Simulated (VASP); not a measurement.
# SnAs (Fm-3m) in VASP: elastic constants with LDA

Aim: the elastic constants of SnAs with LDA.

Program: VASP 6.6.1. These are calculated values, not measurements. Logs are shortened: lines on timing, memory, paths and dates and some standing lists are left out, and cuts for length are marked.

## 1. The cell of the first run

It takes space group Fm-3m (No. 225, cubic). Conventional cell: a = 5.604 Å, b = 5.604 Å, c = 5.604 Å, α = 90.00°, β = 90.00°, γ = 90.00°. Within 3.7 Å of Sn (site symmetry m-3m) lie 6 As at 2.80 Å. As (site symmetry m-3m) has 6 Sn at 2.80 Å within 3.7 Å.

## 2. Elastic constants, LDA

Contents of INCAR:

```
SYSTEM = SnAs
PREC = Accurate
ENCUT = 500
EDIFF = 1E-8
ISMEAR = -1
SIGMA = 0.15
LREAL = .FALSE.
LASPH = .TRUE.
NELM = 120
ALGO = Normal
ISIF = 3
LWAVE = .FALSE.
LCHARG = .FALSE.
GGA = CA
IBRION = 6
NFREE = 2
POTIM = 0.015
NSW = 1
GGA_COMPAT = .FALSE.
```

Contents of KPOINTS:

```
Automatic mesh
0
G
  14 14 14
  0 0 0
```

Contents of POSCAR:

```
SnAs
1.0
    0.0000000000      2.8021523020      2.8021523020
    2.8021523020      0.0000000000      2.8021523020
    2.8021523020      2.8021523020      0.0000000000
Sn As
1 1
Direct
    0.0000000000      0.0000000000      0.0000000000
    0.5000000000      0.5000000000      0.5000000000
```

Potentials or basis: VASP PAW LDA potentials, release 64 (Sn_d, As).

Started as:

```bash
$ cat potpaw_LDA.64/Sn_d/POTCAR potpaw_LDA.64/As/POTCAR > POTCAR
$ mpirun -np 1 vasp_std > vasp.out
```

OUTCAR:

```text
SYSTEM = SnAs
   PREC = Accurate
   ENCUT = 500
   EDIFF = 1E-8
   ISMEAR = -1
   LREAL = .FALSE.
   LASPH = .TRUE.
   NELM = 120
   ISIF = 3
   GGA = CA
   IBRION = 6
   NFREE = 2
   POTIM = 0.015
   NSW = 1

 ion  position               nearest neighbor table
   1  0.000  0.000  0.000-   2 2.80   2 2.80   2 2.80   2 2.80   2 2.80   2 2.80
   2  0.500  0.500  0.500-   1 2.80   1 2.80   1 2.80   1 2.80   1 2.80   1 2.80

  LATTYP: Found a face centered cubic cell.
 ALAT       =     5.6043046040

  Lattice vectors:

 A1 = (   0.0000000000,   2.8021523020,   2.8021523020)
 A2 = (   2.8021523020,   0.0000000000,   2.8021523020)
 A3 = (   2.8021523020,   2.8021523020,   0.0000000000)

Analysis of symmetry for initial positions (statically):
=====================================================================
 Subroutine PRICEL returns:
 Original cell was already a primitive cell.

 Routine SETGRP: Setting up the symmetry group for a
 face centered cubic supercell.

 Subroutine GETGRP returns: Found 48 space group operations
 (whereof 48 operations were pure point group operations)
 out of a pool of 48 trial point group operations.

The static configuration has the point symmetry O_h .

Analysis of symmetry for dynamics (positions and initial velocities):
=====================================================================
 Subroutine PRICEL returns:
 Original cell was already a primitive cell.

 Routine SETGRP: Setting up the symmetry group for a
 face centered cubic supercell.

 Subroutine GETGRP returns: Found 48 space group operations
 (whereof 48 operations were pure point group operations)
 out of a pool of 48 trial point group operations.

The dynamic configuration has the point symmetry O_h .

 Subroutine INISYM returns: Found 48 space group operations
 (whereof 48 operations are pure point group operations),
 and found     1 'primitive' translations

----------------------------------------------------------------------------------------

                                     Primitive cell

  volume of cell :      44.0053

  direct lattice vectors                    reciprocal lattice vectors
     0.000000000  2.802152302  2.802152302    -0.178434270  0.178434270  0.178434270
     2.802152302  0.000000000  2.802152302     0.178434270 -0.178434270  0.178434270
     2.802152302  2.802152302  0.000000000     0.178434270  0.178434270 -0.178434270

  length of vectors
     3.962841789  3.962841789  3.962841789     0.309057221  0.309057221  0.309057221

  position of ions in fractional coordinates (direct lattice)
     0.000000000  0.000000000  0.000000000
     0.500000000  0.500000000  0.500000000

  ion indices of the primitive-cell ions
   primitive index   ion index
                 1           1
                 2           2

----------------------------------------------------------------------------------------

 KPOINTS: Automatic mesh

Automatic generation of k-mesh.
 Grid dimensions read from file:
 generate k-points for:   14   14   14

 Generating k-lattice:

  Cartesian coordinates                     Fractional coordinates (reciprocal lattice)
    -0.012745305  0.012745305  0.012745305     0.071428571  0.000000000  0.000000000
     0.012745305 -0.012745305  0.012745305     0.000000000  0.071428571  0.000000000
     0.012745305  0.012745305 -0.012745305     0.000000000  0.000000000  0.071428571

  Length of vectors
     0.022075516  0.022075516  0.022075516

  Shift w.r.t. Gamma in fractional coordinates (k-lattice)
     0.000000000  0.000000000  0.000000000

 Subroutine IBZKPT returns following result:
 ===========================================

 Found    104 irreducible k-points:

 Following reciprocal coordinates:
            Coordinates               Weight
  0.000000  0.000000  0.000000      1.000000
  0.071429  0.000000  0.000000      8.000000
  0.142857  0.000000  0.000000      8.000000
  0.214286  0.000000  0.000000      8.000000
  0.285714  0.000000  0.000000      8.000000
  0.357143  0.000000  0.000000      8.000000
[... 16 lines left out ...]
  0.214286  0.142857  0.000000     24.000000
[... 42 lines left out ...]
  Fermi-wavevector in a.u.,A,eV,Ry     =   1.237345  2.338244 20.830843  1.531024
  Thomas-Fermi vector in A             =   2.371916
   LORBIT       =      0    0 simple, 1 ext, 2 COOP (PROOUT), +10 PAW based schemes
   GGA     = CA    functional components
   LHFCALC =     F    Hartree Fock is set to
   AEXX    =    0.0000 exact exchange contribution
   IVDW    =     0    specifies the selected vdW correction
   LEPSILON=     F    determine dielectric tensor
   LRPA    =     F    only Hartree local field effects (RPA)
 finite differences with symmetry
 non-spin polarized calculation
  energy-cutoff  :      500.00
  volume of cell :       44.01
 maximum number of plane-waves:      1139
 NGX is ok and might be reduce to    30

--------------------------------------- Ionic step        1  -------------------------------------------

 number of electron      19.0000010 magnetization

 Free energy of the ion-electron system (eV)
  ---------------------------------------------------
  ext. energy  EPLUGINS =         0.00000000
  ---------------------------------------------------
  free energy    TOTEN  =       -10.07178827 eV

  energy without entropy =      -10.02670647  energy(sigma->0) =      -10.04924737

------------------------ aborting loop because EDIFF is reached ----------------------------------------

  FORCE on cell =-STRESS in cart. coord.  units (eV):
  Direction    XX          YY          ZZ          XY          YZ          ZX
  --------------------------------------------------------------------------------------
  -------------------------------------------------------------------------------------
  Total        0.8831939      0.8831939      0.8831939      0.0000000      0.0000000      0.0000000
  in kB       32.1559553     32.1559553     32.1559553      0.0000000      0.0000000      0.0000000
  external PRESSURE =      32.1559553 kB  Pullay stress =       0.0000000 kB
[... 89 lines left out ...]
  FREE ENERGIE OF THE ION-ELECTRON SYSTEM (eV)
  ---------------------------------------------------
  free  energy   TOTEN  =       -10.0518065660 eV

  energy  without entropy=      -10.0076223708  energy(sigma->0) =      -10.02971447

[... ionic steps 4 to 14 ...]

--------------------------------------- Ionic step       15  -------------------------------------------

 number of electron      19.0000006 magnetization

------------------------ aborting loop because EDIFF is reached ----------------------------------------
[... 67 lines left out ...]
--------------------------------------- Ionic step       17  -------------------------------------------

 number of electron      19.0000009 magnetization

 Free energy of the ion-electron system (eV)
  ---------------------------------------------------
  ext. energy  EPLUGINS =         0.00000000
  ---------------------------------------------------
  free energy    TOTEN  =       -10.07153426 eV

  energy without entropy =      -10.02644426  energy(sigma->0) =      -10.04898926

 E-fermi :   7.6873     XC(G=0): -10.8253

 val. band max:        7.5711467913   @ k =   0.2143   0.2143   0.0000
 cond. band min:       7.7166388490   @ k =  -0.4286   0.1429   0.0000
 fundamental gap:      0.1454920577
 Fermi energy:         7.6873042373

 k-point     1 :       0.0000    0.0000    0.0000
  band No.  band energies     occupation
      1     -13.8188      2.00000
      2     -13.8188      2.00000
      3     -13.8019      2.00000
      4     -13.8019      2.00000
      5     -13.8019      2.00000
      6      -6.0083      2.00000
      7       5.3699      2.00000
      8       6.5141      1.99920
      9       6.5149      1.99919
     10       6.5149      1.99919
     11      13.3768      0.00000
     12      13.3768      0.00000
     13      13.3869      0.00000
[... 354 lines left out ...]
  band No.  band energies     occupation
      1     -13.8395      2.00000
      2     -13.8178      2.00000
      3     -13.8049      2.00000
      4     -13.7862      2.00000
      5     -13.7829      2.00000
      6      -5.0670      2.00000
      7       1.8875      2.00000
      8       5.6104      2.00000
      9       5.8856      1.99999
     10       7.8738      0.44766
     11      10.6016      0.00000
     12      12.2079      0.00000
     13      12.5153      0.00000

 [... further k-points ...]

------------------------ aborting loop because EDIFF is reached ----------------------------------------

  FORCE on cell =-STRESS in cart. coord.  units (eV):
  Direction    XX          YY          ZZ          XY          YZ          ZX
  --------------------------------------------------------------------------------------
  -------------------------------------------------------------------------------------
  Total        0.8962944      0.8864384      0.8864384     -0.0000000     -0.0000000      0.0000000
  in kB       32.6329305     32.2740837     32.2740837     -0.0000000     -0.0000000      0.0000000
  external PRESSURE =      32.3936993 kB  Pullay stress =       0.0000000 kB
[... 17 lines left out ...]
  FREE ENERGIE OF THE ION-ELECTRON SYSTEM (eV)
  ---------------------------------------------------
  free  energy   TOTEN  =       -10.0715342567 eV

  energy  without entropy=      -10.0264442624  energy(sigma->0) =      -10.04898926

 INTERNAL STRAIN TENSORS FROM STRAINED CELLS
 ============================================

 INTERNAL STRAIN TENSOR FOR ION    1 for displacements in x,y,z  (eV/Angst):
          X           Y           Z          XY          YZ          ZX
  --------------------------------------------------------------------------------
  x     0.00000     0.00000     0.00000     0.00000     0.00000     0.00000
  y    -0.00000     0.00000    -0.00000     0.00000     0.00000     0.00000
  z     0.00000    -0.00000    -0.00000    -0.00000     0.00000    -0.00000

 INTERNAL STRAIN TENSORS FROM DISPLACED ATOMS
 ============================================

 INTERNAL STRAIN TENSOR FOR ION    1 for displacements in x,y,z  (eV/Angst):
          X           Y           Z          XY          YZ          ZX
  --------------------------------------------------------------------------------
  x     0.00000     0.00000     0.00000     0.00000     0.00000     0.00000
  y     0.00000     0.00000     0.00000     0.00000     0.00000     0.00000
  z     0.00000     0.00000     0.00000     0.00000     0.00000     0.00000

 INTERNAL STRAIN TENSOR FOR ION    2 for displacements in x,y,z  (eV/Angst):
          X           Y           Z          XY          YZ          ZX
  --------------------------------------------------------------------------------
  x     0.00000     0.00000     0.00000     0.00000     0.00000     0.00000
  y     0.00000     0.00000     0.00000     0.00000     0.00000     0.00000
  z     0.00000     0.00000     0.00000     0.00000     0.00000     0.00000

 Eigenvectors and eigenvalues of the dynamical matrix
 ----------------------------------------------------

   1 f  =    3.470191 THz    21.803853 2PiTHz  115.753110 cm-1    14.351550 meV
             X         Y         Z           dx          dy          dz
      0.000000  0.000000  0.000000     0.246756   -0.572460   -0.000000
      2.802152  2.802152  2.802152    -0.309514    0.718055    0.000000
[... 21 lines left out ...]
   6 f/i=    0.005943 THz     0.037344 2PiTHz    0.198252 cm-1     0.024580 meV
             X         Y         Z           dx          dy          dz
      0.000000  0.000000  0.000000    -0.013636    0.019666    0.781555
      2.802152  2.802152  2.802152    -0.010871    0.015678    0.623085

--------------------------------------------------------------------------------------------------------

 ELASTIC MODULI CONTR FROM IONIC RELAXATION (kBar)
 Direction    XX          YY          ZZ          XY          YZ          ZX
 --------------------------------------------------------------------------------
 XX           0.0000      0.0000      0.0000      0.0000      0.0000      0.0000
 YY           0.0000      0.0000      0.0000      0.0000      0.0000      0.0000
 ZZ           0.0000      0.0000      0.0000      0.0000      0.0000      0.0000
 XY           0.0000      0.0000      0.0000      0.0000      0.0000      0.0000
 YZ           0.0000      0.0000      0.0000      0.0000      0.0000      0.0000
 ZX           0.0000      0.0000      0.0000      0.0000      0.0000      0.0000
 --------------------------------------------------------------------------------

 TOTAL ELASTIC MODULI (kBar)
 Direction    XX          YY          ZZ          XY          YZ          ZX
 --------------------------------------------------------------------------------
 XX        2007.7888    326.2764    326.2764     -0.0000     -0.0000     -0.0000
 YY         326.2764   2007.7888    326.2764     -0.0000      0.0000      0.0000
 ZZ         326.2764    326.2764   2007.7888     -0.0000      0.0000     -0.0000
 XY          -0.0000     -0.0000     -0.0000    300.7292      0.0000     -0.0000
 YZ          -0.0000      0.0000      0.0000      0.0000    300.7292      0.0000
 ZX          -0.0000      0.0000     -0.0000     -0.0000      0.0000    300.7292
 --------------------------------------------------------------------------------
```

Run time: 85 min. Hardware: 1 thread of Intel Xeon 8259CL, shared host; peak memory 0.77 GiB.

What came out:

```yaml
Elastic_constants_C11_C12_C44: 204, 36, 30 GPa
Voigt_bulk_modulus: 92 GPa
Highest_phonon_frequency_at_Γ: 116 cm⁻¹
```

Phonon frequencies in cm⁻¹ (negative: imaginary):
| q point | frequencies |
| --- | --- |
| (0.000, 0.000, 0.000) | 0 0 0 116 116 116 |

Elastic tensor in Voigt notation (GPa, in the Cartesian axes of the cell as first typed):
```
204  36  36   0   0   0
 36 204  36   0   0   0
 36  36 204   0   0   0
  0   0   0  30   0   0
  0   0   0   0  30   0
  0   0   0   0   0  30
```

Clamped-ion elastic tensor (GPa):
```
204  36  36   0   0   0
 36 204  36   0   0   0
 36  36 204   0   0   0
  0   0   0  30   0   0
  0   0   0   0  30   0
  0   0   0   0   0  30
```

On the elastic constants: the cell is under a pressure of 3.2 GPa, the mean of the first three numbers on OUTCAR's first "in kB" line. With IBRION = 6, VASP's tables follow a convention in which the nine constants of the upper-left block (C11, C12, …, C33) lack the cell's pressure, while stability, moduli and sound speeds follow from the slopes of stress against strain, which include it. So 3.2 GPa was added to those nine, and the others, such as C44, are unchanged. That makes C11 204 GPa in place of 201, and the Voigt bulk modulus 92 GPa in place of 89. The table in the OUTCAR excerpt is as VASP printed it.

Caveat: the cell is under stress, which shifts elastic constants; spin-orbit coupling is left out, which moves the levels of the heavy elements.
